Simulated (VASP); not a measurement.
Crystal: LiMg.

```xyz
4
Lattice="3.1362 0.0000 0.0000 -1.5681 2.7160 0.0000 0.0000 0.0000 10.1172" Properties=species:S:1:pos:R:3 pbc="T T T"
Li    1.5681    0.9053    6.3171
Li    0.0000    1.8107    3.8002
Mg    0.0000    1.8107    8.8099
Mg    1.5681    0.9053    1.3074
```

| Item | Value |
| --- | --- |
| Program | VASP 6.6.1 |
| Task | relaxation of cell and atoms |
| Functional | LDA |
| Potentials or basis | VASP PAW LDA potentials, release 64 (Li_sv, Mg) |
| Cutoff | 750 eV |
| k mesh | 8 × 8 × 3 |
| Occupations | fermi-dirac, width 0.1 eV |
| Spin | no spin polarisation |

At the start: pressure -1.6 GPa; volume 21.54 Å³/atom.

Where does the relaxation end?

Over 8 steps the energy falls by 7.6 meV/atom and the volume is 20.16 Å³/atom (-6.4 %); space group P-3m1 (No. 164, to 0.1 Å) before and after.

The path:
```tsv
step	energy change (eV)	largest force (eV/Å)	pressure (GPa)	volume (Å³)
1	0.0000	0.0448	-1.61	86.18
2	-0.0219	0.0123	-0.87	83.51
3	-0.0297	0.0242	-0.07	81.03
4	-0.0298	0.0280	0.01	80.80
5	-0.0300	0.0232	0.00	80.80
6	-0.0303	0.0188	-0.02	80.78
7	-0.0304	0.0155	-0.01	80.74
8	-0.0305	0.0075	0.00	80.62
```

Final structure:
```
CELL_PARAMETERS angstrom
3.08110 0.00000 0.00000
-1.54055 2.66831 0.00000
0.00000 0.00000 9.80648
ATOMIC_POSITIONS crystal
Li 0.66667 0.33333 0.62352
Li 0.33333 0.66667 0.37648
Mg 0.33333 0.66667 0.86995
Mg 0.66667 0.33333 0.13005
```

Timing: the LDA cell relaxation behind this (4 atoms in its input) needed 3.9 min of wall time on one MPI rank of Intel Xeon 8481C. The command was `mpirun -np 1 vasp_std > vasp.out`. The host was shared, so the time is rough.
